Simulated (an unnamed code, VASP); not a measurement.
## ZrO in VASP and in the unnamed code

```xyz
6
Lattice="5.3136 0.0000 0.0000 -2.6568 4.6017 0.0000 0.0000 0.0000 3.1959" Properties=species:S:1:pos:R:3 pbc="T T T"
Zr    2.6568    1.5339    1.5979
Zr    0.0000    3.0678    1.5979
Zr    0.0000    0.0000    0.0000
O     1.5809    2.7382    0.0000
O     2.1518    0.0000    0.0000
O    -1.0759    1.8635    0.0000
```

Alike in both runs: functional PBE; k mesh 12 × 12 × 12; occupations gaussian, width 0.1 eV; no spin polarisation.

The unnamed code relaxed the structure, and its values are those at the end. VASP's run is a single point on that final structure, the one shown.

|  | VASP | unnamed code |
| --- | --- | --- |
| version | VASP 6.6.1 | unnamed code |
| potentials or method | VASP PAW PBE potentials, release 64 (Zr_sv, O), cutoff 520 eV | scalar-relativistic, plane waves, PAW |
| valence electrons in the cell | 54 | 54 |

```tsv
	VASP	unnamed code	unnamed code less VASP
gap on the k mesh at the Fermi level (eV)	none	none	-
pressure (GPa)	0.3	0.0	-0.29
rms of the force components (eV/Å)	0.005	0.002	-0.0033
```

A gap of «none» marks a metal or a gap that the smearing closes.

Run times:

|  | VASP | unnamed code |
| --- | --- | --- |
| wall time | not given | 48 s |
| run on | 1 core | 1 thread |
| processor | AMD EPYC 7R13 | Intel Xeon 6975P-C (Granite Rapids) |
| launch command | `mpirun -np 1 vasp_std > vasp.out` | `dft run input.yaml --threads 1 --pin off --max-ram 2560MiB --backend cpu --events-out ev --progress --plain --runs-dir out` |

Each time is that of a single run on a shared host, so it is rough. The unnamed code's time covers its whole relaxation, of 3 steps. The unnamed code was a development build.
